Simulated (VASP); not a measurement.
Input of a VASP 6.6.1 run:

INCAR

```
SYSTEM = Ti3H2
  PREC = Accurate
  ENCUT = 500
  EDIFF = 1E-6
  ISMEAR = 0
  SIGMA = 0.2
  LREAL = .FALSE.
  LASPH = .TRUE.
  NELM = 120
  ALGO = Normal
  ISIF = 2
  LWAVE = .FALSE.
  LCHARG = .FALSE.
  GGA = PE
  NBANDS = 27
  GGA_COMPAT = .FALSE.
```

The input KPOINTS:

```
Automatic mesh
0
G
  5 5 4
  0 0 0
```

The input POSCAR:

```
Ti3H2
1.0
    4.1934845554     -0.0000000033      0.0000000000
   -2.0967422749      3.6316641570      0.0000000000
    0.0000000000      0.0000000000      3.6785271812
Ti H
3 2
Direct
    0.6666666667      0.3333333333      0.3222841743
    0.3333333333      0.6666666667      0.6777158257
    0.0000000000      0.0000000000      0.0000000000
    0.6666666667      0.3333333333      0.8234198783
    0.3333333333      0.6666666667      0.1765801217
```

Potentials or basis: VASP PAW PBE potentials, release 64 (Ti_sv, H).

Launch:

```sh
$ cat potpaw_PBE.64/Ti_sv/POTCAR potpaw_PBE.64/H/POTCAR > POTCAR
$ mpirun -np 1 vasp_std > vasp.out
```

(1) Predict the pressure.

(2) Estimate the band gap on the k mesh.

Results:

(1) -0.2 GPa.

(2) zero (bands 19 and 20 overlap by 1.21 eV).

Caveat: the k points lie up to 0.43 Å⁻¹ apart, too coarse for converged energies and pressures of a metal.

The PBE single point behind this (5 atoms in its input) took 24 s of wall time on one MPI rank of AMD EPYC 9R45 (Zen 5). The host was shared with other jobs, which can slow a run.
